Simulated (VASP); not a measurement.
# B2Pt2Cl (P4mm) in VASP: single point with PBE

Aim: the single point of B2Pt2Cl with PBE.

Program: VASP 6.6.1. These are calculated values, not measurements. Logs are shortened: lines on timing, memory, paths and dates and some standing lists are left out, and cuts for length are marked.

## (1) The cell of the first run

It takes space group P4mm (No. 99, tetragonal). Conventional cell: a = 3.790 Å, b = 3.790 Å, c = 7.187 Å, α = 90.00°, β = 90.00°, γ = 90.00°. B (site symmetry 2mm) has 1 Pt at 1.86 Å within 2.5 Å. Pt (site symmetry 2mm) has 1 B at 1.86 Å within 2.5 Å. Within 3.8 Å of Cl (site symmetry 4mm) lie 4 Pt at 2.80 Å and 4 B at 3.77 Å and 4 Cl at 3.79 Å.

The cell was generated, and may not be a known phase.

## (2) Single point, PBE, collinear spin

INCAR

```
PREC = Accurate
ENCUT = 570
EDIFF = 1E-6
ISMEAR = 0
SIGMA = 0.1
LREAL = False
LASPH = True
NELM = 200
ALGO = Normal
ISIF = 2
LWAVE = False
LCHARG = True
ISPIN = 2
MAGMOM = 0 0 1 1 0
LORBIT = 11
LMAXMIX = 4
GGA = PE
LELF = True
LVHAR = True
NBANDS = 36
GGA_COMPAT = False
```

KPOINTS

```
Automatic mesh
0
Gamma
  4 4 4
```

POSCAR

```
B2Pt2Cl
1.0
    3.7895125459      0.0000000000      0.0000000000
    0.0000000000      3.7895125459      0.0000000000
    0.0000000000      0.0000000000      7.1870316363
B Pt Cl
2 2 1
Direct
    0.5000000000      0.0000000000      0.3217836880
    0.0000000000      0.5000000000      0.3217836880
    0.5000000000      0.0000000000      0.5810733045
    0.0000000000      0.5000000000      0.5810733045
    0.0000000000      0.0000000000      0.8676900950
```

Potentials or basis: VASP PAW PBE potentials, release 64 (B, Pt_sv_GW, Cl).

Run with:

```
$ cat potpaw_PBE.64/B/POTCAR potpaw_PBE.64/Pt_sv_GW/POTCAR potpaw_PBE.64/Cl/POTCAR > POTCAR
$ mpirun -np 1 vasp_std > vasp.out
```

OUTCAR:

```text
PREC = Accurate
   ENCUT = 570
   EDIFF = 1E-6
   ISMEAR = 0
   LREAL = False
   LASPH = True
   NELM = 200
   ISIF = 2
   ISPIN = 2
   LORBIT = 11
   GGA = PE

 ion  position               nearest neighbor table
   1  0.500  0.000  0.322-   3 1.86
   2  0.000  0.500  0.322-   4 1.86
   3  0.500  0.000  0.581-   1 1.86   4 2.68   4 2.68   4 2.68   4 2.68   5 2.80   5 2.80
   4  0.000  0.500  0.581-   2 1.86   3 2.68   3 2.68   3 2.68   3 2.68   5 2.80   5 2.80
   5  0.000  0.000  0.868-   3 2.80   4 2.80   4 2.80   3 2.80

  LATTYP: Found a simple tetragonal cell.
 ALAT       =     3.7895125459
 C/A-ratio  =     1.8965583434

  Lattice vectors:

 A1 = (   3.7895125459,   0.0000000000,   0.0000000000)
 A2 = (   0.0000000000,   3.7895125459,   0.0000000000)
 A3 = (   0.0000000000,   0.0000000000,   7.1870316363)

Analysis of symmetry for initial positions (statically):
=====================================================================
 Subroutine PRICEL returns:
 Original cell was already a primitive cell.

 Routine SETGRP: Setting up the symmetry group for a
 simple tetragonal supercell.

 Subroutine GETGRP returns: Found  8 space group operations
 (whereof  8 operations were pure point group operations)
 out of a pool of 16 trial point group operations.

The static configuration has the point symmetry C_4v.

Analysis of symmetry for dynamics (positions and initial velocities):
=====================================================================
 Subroutine PRICEL returns:
 Original cell was already a primitive cell.

 Routine SETGRP: Setting up the symmetry group for a
 simple tetragonal supercell.

 Subroutine GETGRP returns: Found  8 space group operations
 (whereof  8 operations were pure point group operations)
 out of a pool of 16 trial point group operations.

The dynamic configuration has the point symmetry C_4v.

Analysis of structural, dynamic, and magnetic symmetry:
=====================================================================
 Subroutine PRICEL returns:
 Original cell was already a primitive cell.

 Routine SETGRP: Setting up the symmetry group for a
 simple tetragonal supercell.

 Subroutine GETGRP returns: Found  8 space group operations
[... 130 lines left out ...]
   IVDW    =     0    specifies the selected vdW correction
   LEPSILON=     F    determine dielectric tensor
   LRPA    =     F    only Hartree local field effects (RPA)
 spin polarized calculation
 Gauss-broadening in eV      SIGMA  =   0.10
  energy-cutoff  :      570.00
  volume of cell :      103.21
 maximum number of plane-waves:      3224
 NGX is ok and might be reduce to    30

 number of electron      48.9999998 magnetization      -0.0488010

 number of electron      48.9999998 magnetization       0.0153002

 Free energy of the ion-electron system (eV)
  ---------------------------------------------------
  ext. energy  EPLUGINS =         0.00000000
  ---------------------------------------------------
  free energy    TOTEN  =       -22.05655397 eV

  energy without entropy =      -22.04001791  energy(sigma->0) =      -22.04828594

 E-fermi :   2.5779     XC(G=0):  -9.4678

 val. band max:        2.5667425365   @ k =   0.2500   0.2500   0.2500
 cond. band min:       2.6159304465   @ k =   0.0000   0.0000   0.5000
 fundamental gap:      0.0491879101
 Fermi energy:         2.5778818488

 spin component 1

 k-point     1 :       0.0000    0.0000    0.0000
  band No.  band energies     occupation
      1     -95.7576      1.00000
      2     -95.7222      1.00000
      3     -50.1883      1.00000
      4     -50.1218      1.00000
      5     -49.9707      1.00000
      6     -49.9707      1.00000
[... 691 lines left out ...]
     35      10.7875      0.00000
     36      14.3913      0.00000
 Fermi energy:         2.5778818488

 spin component 2

 k-point     1 :       0.0000    0.0000    0.0000
  band No.  band energies     occupation
      1     -95.7568      1.00000
      2     -95.7214      1.00000
      3     -50.1875      1.00000
      4     -50.1210      1.00000
      5     -49.9696      1.00000
      6     -49.9696      1.00000
[... 691 lines left out ...]
     35      10.7881      0.00000
     36      14.3942      0.00000

------------------------ aborting loop because EDIFF is reached ----------------------------------------

  FORCE on cell =-STRESS in cart. coord.  units (eV):
  Direction    XX          YY          ZZ          XY          YZ          ZX
  --------------------------------------------------------------------------------------
  -------------------------------------------------------------------------------------
  Total       -0.3816199     -0.3816199     -0.4575446      0.0000000      0.0000000      0.0000000
  in kB       -5.9241410     -5.9241410     -7.1027706      0.0000000      0.0000000      0.0000000
  external PRESSURE =      -6.3170175 kB  Pullay stress =       0.0000000 kB

 VOLUME and BASIS-vectors are now :
 -----------------------------------------------------------------------------
  energy-cutoff  :      570.00
  volume of cell :      103.21
      direct lattice vectors                 reciprocal lattice vectors
     3.789512546  0.000000000  0.000000000     0.263886183  0.000000000  0.000000000
     0.000000000  3.789512546  0.000000000     0.000000000  0.263886183  0.000000000
     0.000000000  0.000000000  7.187031636     0.000000000  0.000000000  0.139139502

 POSITION                                       TOTAL-FORCE (eV/Angst)
 -----------------------------------------------------------------------------------
      1.89476      0.00000      2.31267        -0.000000      0.000000     -0.000241
      0.00000      1.89476      2.31267         0.000000      0.000000     -0.000241
      1.89476      0.00000      4.17619        -0.000000      0.000000      0.001612
      0.00000      1.89476      4.17619         0.000000      0.000000      0.001612
      0.00000      0.00000      6.23612         0.000000      0.000000     -0.002741
 -----------------------------------------------------------------------------------
    total drift:                                0.000000      0.000000     -0.001568

  FREE ENERGIE OF THE ION-ELECTRON SYSTEM (eV)
  ---------------------------------------------------
  free  energy   TOTEN  =       -22.0565539741 eV

  energy  without entropy=      -22.0400179130  energy(sigma->0) =      -22.04828594

 total charge

# of ion       s       p       d       f       tot
--------------------------------------------------
    1        0.811   0.743   0.000   0.000   1.555
    2        0.811   0.743   0.000   0.000   1.555
    3        4.570   6.070   7.585   0.021  18.247
    4        4.570   6.070   7.585   0.021  18.247
    5        1.614   3.409   0.000   0.000   5.024
--------------------------------------------------
tot         12.378  17.037  15.170   0.042  44.627

 magnetization (x)

# of ion       s       p       d       f       tot
--------------------------------------------------
    1        0.001   0.002   0.000   0.000   0.003
    2        0.001   0.002   0.000   0.000   0.003
    3        0.001   0.000   0.001   0.000   0.002
    4        0.001   0.000   0.001   0.000   0.002
    5       -0.000   0.000   0.000   0.000   0.000
--------------------------------------------------
tot          0.005   0.004   0.003   0.000   0.011
```

stdout:

```text
POSCAR found type information on POSCAR B PtCl
 POSCAR found :  3 types and       5 ions
 scaLAPACK will be used
 LDA part: xc-table for (Slater+PW92), standard interpolation
 POSCAR, INCAR and KPOINTS ok, starting setup
 FFT: planning ... GRIDC
 FFT: planning ... GRID_SOFT
 FFT: planning ... GRID
 WAVECAR not read
 entering main loop
```

It took 2.7 min on 1 thread of Intel Xeon Platinum 8488C (Sapphire Rapids), shared host; peak memory 0.33 GiB.

What came out:

```yaml
Free_energy: -22.0566 eV
Pressure: -0.6 GPa
Net_moment: 0.02 μB per cell
Valence_electrons_inside_the_program's_atomic_spheres: B 1.55; Pt 18.25; Cl 5.02
```

Forces on the atoms (eV/Å):
```
B    0.000  0.000  0.000
B    0.000  0.000  0.000
Pt   0.000  0.000  0.002
Pt   0.000  0.000  0.002
Cl   0.000  0.000 -0.003
```

Stress tensor (GPa, compression positive):
```
-0.59  0.00  0.00
 0.00 -0.59  0.00
 0.00  0.00 -0.71
```

Levels at points of the mesh, in eV from the Fermi level:
Spin up:
| k point | band 21 | band 22 | band 23 | band 24 | band 25 | band 26 | band 27 | band 28 | band 29 | band 30 |
| --- | --- | --- | --- | --- | --- | --- | --- | --- | --- | --- |
| (0.00, 0.00, 0.00) | -1.41 | -0.97 | 0.04 | 1.26 | 1.48 | 1.55 | 1.55 | 2.50 | 5.39 | 6.42 |
| (0.50, 0.00, 0.00) | -1.93 | -1.76 | -1.36 | -1.15 | -0.56 | 0.53 | 3.36 | 3.49 | 4.22 | 4.29 |
| (0.50, 0.50, 0.00) | -1.43 | -1.34 | -1.10 | -0.76 | -0.76 | 0.31 | 3.02 | 3.52 | 3.52 | 4.55 |
| (0.00, 0.00, 0.50) | -1.36 | -1.36 | 0.04 | 1.20 | 1.39 | 1.39 | 1.48 | 3.50 | 5.65 | 6.40 |
| (0.50, 0.00, 0.50) | -1.99 | -1.95 | -1.11 | -0.86 | -0.30 | -0.03 | 3.38 | 3.38 | 4.27 | 4.31 |
| (0.50, 0.50, 0.50) | -1.43 | -1.34 | -1.05 | -0.34 | -0.34 | 0.93 | 2.86 | 3.46 | 3.46 | 3.89 |
Spin down:
```tsv
k point	band 21	band 22	band 23	band 24	band 25	band 26	band 27	band 28	band 29	band 30
(0.00, 0.00, 0.00)	-1.40	-0.96	0.04	1.28	1.48	1.55	1.55	2.50	5.40	6.42
(0.50, 0.00, 0.00)	-1.93	-1.75	-1.36	-1.15	-0.55	0.54	3.36	3.50	4.22	4.30
(0.50, 0.50, 0.00)	-1.43	-1.34	-1.10	-0.75	-0.75	0.31	3.02	3.52	3.52	4.55
(0.00, 0.00, 0.50)	-1.36	-1.36	0.04	1.22	1.39	1.39	1.48	3.50	5.65	6.41
(0.50, 0.00, 0.50)	-1.99	-1.95	-1.11	-0.86	-0.29	-0.02	3.38	3.39	4.27	4.32
(0.50, 0.50, 0.50)	-1.43	-1.34	-1.05	-0.33	-0.33	0.93	2.86	3.46	3.46	3.89
```

Caveat: the k points lie up to 0.41 Å⁻¹ apart; spin-orbit coupling is left out, which moves the levels of the heavy elements; this functional lacks dispersion, which binds layers or chains, so the pressure and a relaxed spacing across them are unreliable.
